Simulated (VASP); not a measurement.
**RhN: single point with LDA+U**

Crystal: RhN.

```
Rh N
1.0
     2.66640    0.00000    0.00000
     0.00000    2.66640    0.00000
     0.00000    0.00000    2.66640
Rh N
1 1
Direct
  0.00000 0.00000 0.00000
  0.50000 0.50000 0.50000
```

| Item | Value |
| --- | --- |
| Program | VASP 6.6.1 |
| Task | single point |
| Functional | LDA |
| Potentials or basis | VASP PAW LDA potentials, release 64 (Rh_pv, N) |
| Cutoff | 600 eV |
| k mesh | 7 × 7 × 7 |
| Occupations | gaussian, width 0.05 eV |
| Spin | collinear spin, ferromagnetic start |
| Starting moments | [2.52, 1.47] μB |
| Fixed moment | 4 μB |
| Hubbard terms | Rh d U = 8.0 eV |

```yaml
Pressure: 31.7 GPa
Net_moment: 4.00 μB per cell
Site_moments: Rh +2.81; N +0.96 μB
Valence_electrons_inside_the_program's_atomic_spheres: Rh 13.68; N 3.61
```

Eigenvalues of the final occupation matrices:
| site | spin | trace | eigenvalues |
| --- | --- | --- | --- |
| site 1 d | 1 | 4.94 | 0.96 0.96 1.00 1.00 1.00 |
| site 1 d | 2 | 2.16 | 0.30 0.30 0.30 0.63 0.63 |

It took 15 s on 1 thread of Intel(R) Xeon(R) Processor (Emerald Rapids), on a shared host, peak memory 0.14 GiB.

Caveat: the cell stands under pressure; the total moment is fixed, so each spin has its own Fermi level and the state may be an excited one. The state reached can hang on the start; a lower one may exist.
